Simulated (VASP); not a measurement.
Wanted: the native input for a VASP 6.6.1 run.

* Task: relaxation of shape and atoms at fixed volume
* Functional: PBE
* Potentials or basis: VASP PAW PBE potentials, release 64 (Ni, O)
* Cutoff: 600 eV
* k mesh: 16 × 16 × 10
* Occupations: gaussian, width 0.1 eV
* Spin: no spin polarisation
* Dipole correction: no
* Further INCAR settings: ALGO = Normal; EDIFF = 1e-07; IBRION = 2; EDIFFG = -0.01; NSW = 50; ISIF = 4

The structure of NiO lies in POSCAR:

```
NiO
1.0
    2.8016363110      0.0000000000      0.0000000000
    0.0000000000      2.8016363110      0.0000000000
    0.0000000000      0.0000000000      4.9591284861
Ni O
2 2
Direct
    0.0000000000      0.5000000000      0.5000000000
    0.5000000000      0.0000000000      0.0000000000
    0.0000000000      0.0000000000      0.2500000000
    0.0000000000      0.0000000000      0.7500000000
```

The input as run:

INCAR

```
ALGO = Normal
EDIFF = 1E-7
EDIFFG = -0.01
ENCUT = 600
GGA = PE
IBRION = 2
ISIF = 4
ISMEAR = 0
LASPH = True
LCHARG = False
LREAL = False
LWAVE = False
NELM = 100
NSW = 50
PREC = Accurate
SIGMA = 0.1
```

KPOINTS

```
k-points
0
Gamma
  16 16 10
```

Potentials or basis: VASP PAW PBE potentials, release 64 (Ni, O).

The run is started by

```bash
$ cat potpaw_PBE.64/Ni/POTCAR potpaw_PBE.64/O/POTCAR > POTCAR
$ mpirun -np 1 vasp_std > vasp.out
```

Results of the run:

The energy gained by relaxing is 0.7 meV/atom and the ionic steps are 3. The pressure after relaxing is 6.0 GPa and the band gap on the k mesh is zero (bands 16 and 17 overlap by 0.35 eV).

Caveat: the run has no spin polarisation; semilocal functionals often make such compounds metallic where correlation or magnetic order opens a gap, which also shifts bond lengths.

It took 10 min on 1 thread of Intel Xeon 8259CL, with other jobs on the host, peak memory 0.35 GiB.
